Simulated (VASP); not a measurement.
# TiC (Fm-3m) in VASP: phonons with r2SCAN

Aim: the phonons of TiC with r2SCAN.

Everything below comes from runs of VASP 6.6.1. Logs are shortened: lines on timing, memory, paths and dates and some standing lists are left out, and cuts for length are marked.

### 1 The cell of the first run

Symmetry: Fm-3m, No. 225, cubic system. Conventional cell: a = 4.329 Å, b = 4.329 Å, c = 4.329 Å, α = 90.00°, β = 90.00°, γ = 90.00°. Within 2.9 Å of Ti (site symmetry m-3m) lie 6 C at 2.16 Å. C (site symmetry m-3m) has 6 Ti at 2.16 Å within 2.9 Å.

### 2 Phonons, r2SCAN

INCAR reads:

```
SYSTEM = TiC
ALGO = Normal
EDIFF = 1E-8
ENCUT = 520
IBRION = 6
ISIF = 2
ISMEAR = -1
LASPH = .True.
LCHARG = .True.
LMIXTAU = .True.
LREAL = .False.
LWAVE = .False.
METAGGA = R2SCAN
NELM = 100
NFREE = 2
NSW = 1
POTIM = 0.015
PREC = Accurate
SIGMA = 0.15
```

KPOINTS reads:

```
k-points
0
Gamma
  16 16 16
  0 0 0
```

POSCAR reads:

```
TiC
1.0
    0.0000000000      2.1643510445      2.1643510445
    2.1643510445      0.0000000000      2.1643510445
    2.1643510445      2.1643510445      0.0000000000
Ti C
1 1
Direct
    0.0000000000      0.0000000000      0.0000000000
    0.5000000000      0.5000000000      0.5000000000
```

Potentials or basis: VASP PAW PBE potentials, release 64 (Ti_sv, C).

The run is started by

```console
cat potpaw_PBE.64/Ti_sv/POTCAR potpaw_PBE.64/C/POTCAR > POTCAR
mpirun -np 1 vasp_std > vasp.out
```

OUTCAR:

```text
SYSTEM = TiC
   EDIFF = 1E-8
   ENCUT = 520
   IBRION = 6
   ISIF = 2
   ISMEAR = -1
   LASPH = .True.
   LREAL = .False.
   METAGGA = R2SCAN
   NELM = 100
   NFREE = 2
   NSW = 1
   POTIM = 0.015
   PREC = Accurate

 ion  position               nearest neighbor table
   1  0.000  0.000  0.000-   2 2.16   2 2.16   2 2.16   2 2.16   2 2.16   2 2.16
   2  0.500  0.500  0.500-   1 2.16   1 2.16   1 2.16   1 2.16   1 2.16   1 2.16

  LATTYP: Found a face centered cubic cell.
 ALAT       =     4.3287020890

  Lattice vectors:

 A1 = (   0.0000000000,   2.1643510445,   2.1643510445)
 A2 = (   2.1643510445,   0.0000000000,   2.1643510445)
 A3 = (   2.1643510445,   2.1643510445,   0.0000000000)

Analysis of symmetry for initial positions (statically):
=====================================================================
 Subroutine PRICEL returns:
 Original cell was already a primitive cell.

 Routine SETGRP: Setting up the symmetry group for a
 face centered cubic supercell.

 Subroutine GETGRP returns: Found 48 space group operations
 (whereof 48 operations were pure point group operations)
 out of a pool of 48 trial point group operations.

The static configuration has the point symmetry O_h .

Analysis of symmetry for dynamics (positions and initial velocities):
=====================================================================
 Subroutine PRICEL returns:
 Original cell was already a primitive cell.

 Routine SETGRP: Setting up the symmetry group for a
 face centered cubic supercell.

 Subroutine GETGRP returns: Found 48 space group operations
 (whereof 48 operations were pure point group operations)
 out of a pool of 48 trial point group operations.

The dynamic configuration has the point symmetry O_h .

 Subroutine INISYM returns: Found 48 space group operations
 (whereof 48 operations are pure point group operations),
 and found     1 'primitive' translations

----------------------------------------------------------------------------------------

                                     Primitive cell

  volume of cell :      20.2774

  direct lattice vectors                    reciprocal lattice vectors
     0.000000000  2.164351045  2.164351045    -0.231016129  0.231016129  0.231016129
     2.164351045  0.000000000  2.164351045     0.231016129 -0.231016129  0.231016129
     2.164351045  2.164351045  0.000000000     0.231016129  0.231016129 -0.231016129

  length of vectors
     3.060854601  3.060854601  3.060854601     0.400131673  0.400131673  0.400131673

  position of ions in fractional coordinates (direct lattice)
     0.000000000  0.000000000  0.000000000
     0.500000000  0.500000000  0.500000000

  ion indices of the primitive-cell ions
   primitive index   ion index
                 1           1
                 2           2

----------------------------------------------------------------------------------------

 KPOINTS: k-points

Automatic generation of k-mesh.
 Grid dimensions read from file:
 generate k-points for:   16   16   16

 Generating k-lattice:

  Cartesian coordinates                     Fractional coordinates (reciprocal lattice)
    -0.014438508  0.014438508  0.014438508     0.062500000  0.000000000  0.000000000
     0.014438508 -0.014438508  0.014438508     0.000000000  0.062500000  0.000000000
     0.014438508  0.014438508 -0.014438508     0.000000000  0.000000000  0.062500000

  Length of vectors
     0.025008230  0.025008230  0.025008230

  Shift w.r.t. Gamma in fractional coordinates (k-lattice)
     0.000000000  0.000000000  0.000000000

 Subroutine IBZKPT returns following result:
 ===========================================

 Found    145 irreducible k-points:

 Following reciprocal coordinates:
            Coordinates               Weight
  0.000000  0.000000  0.000000      1.000000
  0.062500  0.000000  0.000000      8.000000
  0.125000  0.000000  0.000000      8.000000
  0.187500  0.000000  0.000000      8.000000
  0.250000  0.000000  0.000000      8.000000
  0.312500  0.000000  0.000000      8.000000
[... 16 lines left out ...]
 -0.125000  0.062500  0.000000     24.000000
 -0.062500  0.062500  0.000000     12.000000
 [... further k-points ...]
   k-points           NKPTS =    145   k-points in BZ     NKDIM =    145   number of bands    NBANDS=     12
   number of dos      NEDOS =    301   number of ions     NIONS =      2
   total plane-waves  NPLWV =  13824
   dimension x,y,z NGX =    24 NGY =   24 NGZ =   24
   dimension x,y,z NGXF=    48 NGYF=   48 NGZF=   48
   ions per type =               1   1
   NGX,Y,Z   is equivalent  to a cutoff of  13.04, 13.04, 13.04 a.u.
   NGXF,Y,Z  is equivalent  to a cutoff of  26.07, 26.07, 26.07 a.u.
 SYSTEM =  TiC
   PREC   = accura    normal or accurate (medium, high low for compatibility)
   ISTART =      0    job   : 0-new  1-cont  2-samecut
   ICHARG =      2    charge: 1-file 2-atom 10-const
   ISPIN  =      1    spin polarized calculation?
   LNONCOLLINEAR =      F non collinear calculations
   LSORBIT =      F    spin-orbit coupling
   LASPH  =      T    aspherical Exc in radial PAW
   ENCUT  =  520.0 eV  38.22 Ry    6.18 a.u.   5.69  5.69  5.69*2*pi/ulx,y,z
   NELM   =    100;   NELMIN=  2; NELMDL= -5     # of ELM steps
   EDIFF  = 0.1E-07   stopping-criterion for ELM
   LREAL  =      F    real-space projection
   EDIFFG = 0.1E-06   stopping-criterion for IOM
   NSW    =     61    number of steps for IOM
   IBRION =      6    ionic relax: 0-MD 1-quasi-New 2-CG
   NFREE  =      2    steps in history (QN), initial steepest desc. (CG)
   ISIF   =      2    stress and relaxation
   ISYM   =      2    0-nonsym 1-usesym 2-fastsym
   POTIM  = 0.0150    time-step for ionic-motion
   TEBEG  =    0.0;   TEEND  =   0.0 temperature during run
   PSTRESS=    0.0 pullay stress
   NELECT =      16.0000    total number of electrons
   NUPDOWN=      -1.0000    fix difference up-down
   EMIN   =  10.00;   EMAX   =-10.00  energy-range for DOS
   EFERMI =   0.00;   METHOD = LEGACY
   ISMEAR =    -1;   SIGMA  =   0.15  broadening in eV -4-tet -1-fermi 0-gaus
   EFERMI_NEDOS =   21; number of points for ismear=-14 and -15
   IALGO  =     38    algorithm
   IMIX   =      4    mixing-type and parameters
     AMIX     =   0.40;   BMIX     =  1.00
     AMIX_MAG =   1.60;   BMIX_MAG =  1.00
  volume/ion in A,a.u.               =      10.14        68.42
  Fermi-wavevector in a.u.,A,eV,Ry     =   1.512785  2.858749 31.137172  2.288518
  Thomas-Fermi vector in A             =   2.622663
   LORBIT       =      0    0 simple, 1 ext, 2 COOP (PROOUT), +10 PAW based schemes
   METAGGA = R2SCAN    functional components
   LHFCALC =     F    Hartree Fock is set to
   AEXX    =    0.0000 exact exchange contribution
   IVDW    =     0    specifies the selected vdW correction
   LEPSILON=     F    determine dielectric tensor
   LRPA    =     F    only Hartree local field effects (RPA)
 finite differences with symmetry
 non-spin polarized calculation
  energy-cutoff  :      520.00
  volume of cell :       20.28
 maximum number of plane-waves:       568
   NGX = 11   NGY = 11   NGZ = 11

--------------------------------------- Ionic step        1  -------------------------------------------

 number of electron      16.0000001 magnetization

 Free energy of the ion-electron system (eV)
  ---------------------------------------------------
  ext. energy  EPLUGINS =         0.00000000
  ---------------------------------------------------
  free energy    TOTEN  =       -24.87873089 eV

  energy without entropy =      -24.85770128  energy(sigma->0) =      -24.86821609

------------------------ aborting loop because EDIFF is reached ----------------------------------------

  FORCE on cell =-STRESS in cart. coord.  units (eV):
  Direction    XX          YY          ZZ          XY          YZ          ZX
  --------------------------------------------------------------------------------------
  -------------------------------------------------------------------------------------
  Total        0.1065825      0.1065825      0.1065825      0.0000000     -0.0000000      0.0000000
  in kB        8.4213814      8.4213814      8.4213814      0.0000000     -0.0000000      0.0000000
  external PRESSURE =       8.4213814 kB  Pullay stress =       0.0000000 kB
[... 129 lines left out ...]
  energy  without entropy=      -24.8566507621  energy(sigma->0) =      -24.86716351

--------------------------------------- Ionic step        5  -------------------------------------------

 number of electron      16.0000001 magnetization

 Free energy of the ion-electron system (eV)
  ---------------------------------------------------
  ext. energy  EPLUGINS =         0.00000000
  ---------------------------------------------------
  free energy    TOTEN  =       -24.87767637 eV

  energy without entropy =      -24.85665088  energy(sigma->0) =      -24.86716363

 E-fermi :   9.5094     XC(G=0): -13.5999

 val. band max:        9.4981130792   @ k =   0.4375   0.3750   0.0000
 cond. band min:       9.5172177216   @ k =   0.0000   0.1875   0.1875
 fundamental gap:      0.0191046424
 Fermi energy:         9.5093915285

 k-point     1 :       0.0000    0.0000    0.0000
  band No.  band energies     occupation
      1     -49.4579      2.00000
      2     -24.4351      2.00000
      3     -24.4351      2.00000
      4     -24.4350      2.00000
      5      -3.7049      2.00000
      6      10.3660      0.00660
      7      10.3660      0.00660
      8      10.3781      0.00609
      9      11.0651      0.00006
     10      11.1903      0.00003
     11      11.1903      0.00003
     12      11.2351      0.00002
[... 331 lines left out ...]
 k-point    24 :      -0.0625    0.0625    0.0000
  band No.  band energies     occupation
      1     -49.4504      2.00000
      2     -24.4837      2.00000
      3     -24.4484      2.00000
      4     -24.4360      2.00000
      5      -3.4653      2.00000
      6       9.2448      1.70739
      7       9.3934      1.36857
      8       9.5477      0.87311
      9      10.4925      0.00284
     10      10.9907      0.00010
     11      11.8779      0.00000
     12      12.4298      0.00000

 [... further k-points ...]
[... 5 lines left out ...]
  --------------------------------------------------------------------------------------
  -------------------------------------------------------------------------------------
  Total        0.1152418      0.1072699      0.1072699      0.0000000      0.0000000      0.0000000
  in kB        9.1055811      8.4756952      8.4756952      0.0000000      0.0000000      0.0000000
  external PRESSURE =       8.6856572 kB  Pullay stress =       0.0000000 kB
[... 17 lines left out ...]
  FREE ENERGIE OF THE ION-ELECTRON SYSTEM (eV)
  ---------------------------------------------------
  free  energy   TOTEN  =       -24.8776763736 eV

  energy  without entropy=      -24.8566508846  energy(sigma->0) =      -24.86716363

 INTERNAL STRAIN TENSORS FROM DISPLACED ATOMS
 ============================================

 INTERNAL STRAIN TENSOR FOR ION    1 for displacements in x,y,z  (eV/Angst):
          X           Y           Z          XY          YZ          ZX
  --------------------------------------------------------------------------------
  x     0.00000     0.00000     0.00000     0.00000     0.00000     0.00000
  y     0.00000     0.00000     0.00000     0.00000     0.00000     0.00000
  z     0.00000     0.00000     0.00000     0.00000     0.00000     0.00000

 INTERNAL STRAIN TENSOR FOR ION    2 for displacements in x,y,z  (eV/Angst):
          X           Y           Z          XY          YZ          ZX
  --------------------------------------------------------------------------------
  x     0.00000     0.00000     0.00000     0.00000     0.00000     0.00000
  y     0.00000     0.00000     0.00000     0.00000     0.00000     0.00000
  z     0.00000     0.00000     0.00000     0.00000     0.00000     0.00000

 Eigenvectors and eigenvalues of the dynamical matrix
 ----------------------------------------------------

   1 f  =   15.433992 THz    96.974629 2PiTHz  514.822541 cm-1    63.829831 meV
             X         Y         Z           dx          dy          dz
      0.000000  0.000000  0.000000     0.000000    0.447062    0.000000
      2.164351  2.164351  2.164351     0.000000   -0.894503    0.000000

   2 f  =   15.433992 THz    96.974629 2PiTHz  514.822541 cm-1    63.829831 meV
             X         Y         Z           dx          dy          dz
      0.000000  0.000000  0.000000    -0.447062    0.000000    0.000000
      2.164351  2.164351  2.164351     0.894503    0.000000    0.000000
[... 11 lines left out ...]
   5 f/i=    0.013179 THz     0.082808 2PiTHz    0.439614 cm-1     0.054505 meV
             X         Y         Z           dx          dy          dz
      0.000000  0.000000  0.000000     0.000000   -0.894503    0.000000
      2.164351  2.164351  2.164351     0.000000   -0.447062    0.000000

   6 f/i=    0.013179 THz     0.082808 2PiTHz    0.439614 cm-1     0.054505 meV
             X         Y         Z           dx          dy          dz
      0.000000  0.000000  0.000000     0.000000    0.000000    0.894503
      2.164351  2.164351  2.164351     0.000000    0.000000    0.447062

 ELASTIC MODULI CONTR FROM IONIC RELAXATION (kBar)
 Direction    XX          YY          ZZ          XY          YZ          ZX
 --------------------------------------------------------------------------------
 XX           0.0000      0.0000      0.0000      0.0000      0.0000      0.0000
 YY           0.0000      0.0000      0.0000      0.0000      0.0000      0.0000
 ZZ           0.0000      0.0000      0.0000      0.0000      0.0000      0.0000
 XY           0.0000      0.0000      0.0000      0.0000      0.0000      0.0000
 YZ           0.0000      0.0000      0.0000      0.0000      0.0000      0.0000
 ZX           0.0000      0.0000      0.0000      0.0000      0.0000      0.0000
 --------------------------------------------------------------------------------
```

It took 23 min on 1 thread of Oxide Virtual Turin-like, shared host; peak memory 0.26 GiB.

Results:

```
Highest phonon frequency at Γ : 515 cm⁻¹
```

Phonon frequencies in cm⁻¹ (negative: imaginary):
```csv
q point,frequencies
"(0.000, 0.000, 0.000)",0 0 0 515 515 515
```

Caveat: the PAW data sets were made with another functional, which shifts forces and pressure a little.
